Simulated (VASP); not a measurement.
Here is a VASP 6.6.1 calculation.

Contents of INCAR:

```
SYSTEM = Al16N17
  ALGO = Normal
  EDIFF = 1E-6
  ENCUT = 520
  GGA = PE
  ISIF = 2
  ISMEAR = 0
  ISPIN = 2
  LASPH = .True.
  LCHARG = .True.
  LELF = .True.
  LORBIT = 11
  LREAL = Auto
  LVHAR = .True.
  LWAVE = .False.
  MAGMOM = 0 0 0 0 0 0 0 0 0 0 0 0 0 0 0 0 0 0 0 0 0 0 0 0 0 -0.13 0 0 0 0 0 0 0
  NBANDS = 92
  NELM = 150
  PREC = Accurate
  SIGMA = 0.02
```

The input KPOINTS:

```
k-points
0
Gamma
  2 2 2
  0 0 0
```

Contents of POSCAR:

```
Al16N17
1.0
    3.1302084199     -5.4216800216      0.0000000000
   -6.2604168399      0.0000000000      0.0000000000
    0.0000000000      0.0000000000    -10.0360866438
Al N
16 17
Direct
    0.3373777118      0.1681610955      0.2523752624
    0.3387191779      0.2041513617      0.7444597945
    0.8344035395      0.1649800662      0.2492822241
    0.8304038567      0.1662662680      0.7532008509
    0.3351099646      0.6643373978      0.2540390583
    0.3311512286      0.6672056303      0.7381937067
    0.8326074173      0.6648406735      0.2510304155
    0.8120672896      0.6695442132      0.7494594524
    0.1682886110      0.3320177362      0.0010412425
    0.1637322742      0.3302869755      0.4982413143
    0.6674368435      0.3328489908      0.0024332193
    0.6718518956      0.3337161908      0.5010537651
    0.1672981431      0.8316395201      0.0133597890
    0.1663430886      0.8346112839      0.4986073933
    0.6634557897      0.8299963136      0.0008318980
    0.6698364687      0.8355318644      0.4991689667
    0.3393562498      0.1688844078      0.0644490251
    0.3362669860      0.1684497659      0.5587712820
    0.8333110737      0.1645691278      0.0589089175
    0.8343697861      0.1654538917      0.5619642596
    0.3350127622      0.6624483441      0.0680634817
    0.3333697291      0.6662527176      0.5522363643
    0.8300696430      0.6626079527      0.0626901722
    0.8350719670      0.6677761895      0.5617022053
    0.1659258747      0.3295971535      0.3107595730
    0.1633761116      0.3613125672      0.8103531076
    0.6704796273      0.3329604127      0.3123143623
    0.6610847534      0.3379043465      0.8098489270
    0.1668145291      0.8333282555      0.3100697623
    0.1757746669      0.7965097964      0.8277888877
    0.6697564197      0.8336253508      0.3112536899
    0.6393483175      0.8316712161      0.8098889825
    0.0719489159     -0.0498512967      0.8292351686
```

Potentials or basis: VASP PAW PBE potentials, release 64 (Al, N).

Launch:

```console
$ cat potpaw_PBE.64/Al/POTCAR potpaw_PBE.64/N/POTCAR > POTCAR
$ mpirun -np 1 vasp_std > vasp.out
```

(1) What does it give for the pressure?

(2) Estimate the net moment.

(3) Estimate the largest force.

## Answers

(1) 5.0 GPa.

(2) 0.00 μB per cell.

(3) 0.618 eV/Å.

Caveat: the k points lie up to 0.58 Å⁻¹ apart.

The PBE single point behind this (33 atoms in its input) took 12 min of wall time on one MPI rank of virtual AMD Turin. The host was shared with other jobs, which can slow a run.
